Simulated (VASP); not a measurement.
A run of VASP 6.6.1 is set up as follows.

Contents of INCAR:

```
SYSTEM = CaF2
ALGO = Normal ; EDIFF = 1E-6
ENCUT = 600 ; GGA_COMPAT = .FALSE.
ISIF = 2 ; ISMEAR = -1
LASPH = .TRUE. ; LCHARG = .FALSE.
LREAL = .FALSE. ; LWAVE = .FALSE.
NBANDS = 19 ; NELM = 120
PREC = Accurate ; SIGMA = 0.05
```

Contents of KPOINTS:

```
k-points
0
G
  8 8 8
  0 0 0
```

Contents of POSCAR:

```
CaF2
1.0
    0.0000000000      2.7669383318      2.7669383318
    2.7669383318      0.0000000000      2.7669383318
    2.7669383318      2.7669383318      0.0000000000
Ca F
1 2
Direct
    0.0000000000      0.0000000000      0.0000000000
    0.7500000000      0.7500000000      0.7500000000
    0.2500000000      0.2500000000      0.2500000000
```

Potentials or basis: VASP PAW LDA potentials, release 64 (Ca_sv, F).

Command:

```console
$ cat potpaw_LDA.64/Ca_sv/POTCAR potpaw_LDA.64/F/POTCAR > POTCAR
$ mpirun -np 1 vasp_std > vasp.out
```

(1) Estimate the pressure.

(2) What does it give for the band gap on the k mesh?

Results:

(1) -8.7 GPa.

(2) 6.68 eV (least direct gap 6.94 eV).

Caveat: the cell stands under tension.

The LDA single point behind this (3 atoms in its input) needed 36 s (wall time) on one MPI rank of Intel Xeon 8259CL. The host was shared with other jobs, which can slow a run.
